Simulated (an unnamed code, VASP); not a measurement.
# Two plane-wave programs on Zr2N

```
Zr N
1.0
     5.33186    0.00000    0.00000
     0.00000    5.33186    0.00000
     0.00000    0.00000    3.25218
Zr N
4 2
Direct
  0.29606 0.29606 0.00000
  0.70394 0.70394 0.00000
  0.79606 0.20394 0.50000
  0.20394 0.79606 0.50000
  0.00000 0.00000 0.00000
  0.50000 0.50000 0.50000
```

Alike in both runs: task relaxation of cell and atoms; functional LDA; k mesh 8 × 8 × 12; occupations fermi-dirac, width 0.15 eV; no spin polarisation.

|  | VASP | unnamed code |
| --- | --- | --- |
| version | VASP 6.6.1 | unnamed code |
| potentials or method | VASP PAW LDA potentials, release 64 (Zr_sv, N) | scalar-relativistic, plane waves, PAW |
| plane-wave cutoff (eV) | 600 | 420 |
| valence electrons in the cell | 58 | 58 |

|  | VASP | unnamed code | unnamed code less VASP |
| --- | --- | --- | --- |
| gap on the k mesh at the Fermi level, each at its own relaxed structure (eV) | none | none | - |
| relaxed volume (Å³/atom) | 15.44 | 15.41 | -0.037 |
| relaxed length of the cell vector where the two differ most in proportion (Å) | 3.254 | 3.252 | -0.0029 |

LDA's correlation is that of Perdew and Zunger in VASP and of Perdew and Wang (1992) in the unnamed code. A gap of «none» marks a metal or a gap that the smearing closes.

Cost of the runs:

|  | VASP | unnamed code |
| --- | --- | --- |
| wall time | not given | 66 s |
| run on | 1 core | 2 threads |
| processor | Intel Xeon Platinum 8488C (Sapphire Rapids) | Arm Neoverse V1 |
| launch command | `mpirun -np 1 vasp_std > vasp.out` | `dft run input.yaml --threads 2 --pin off --max-ram 6144MiB --backend cpu --events-out ev --progress --plain --runs-dir out` |

Each time is that of a single run on a host shared with other jobs, which can slow it. The unnamed code's time covers its whole relaxation, of 7 steps. The unnamed code was a development build.
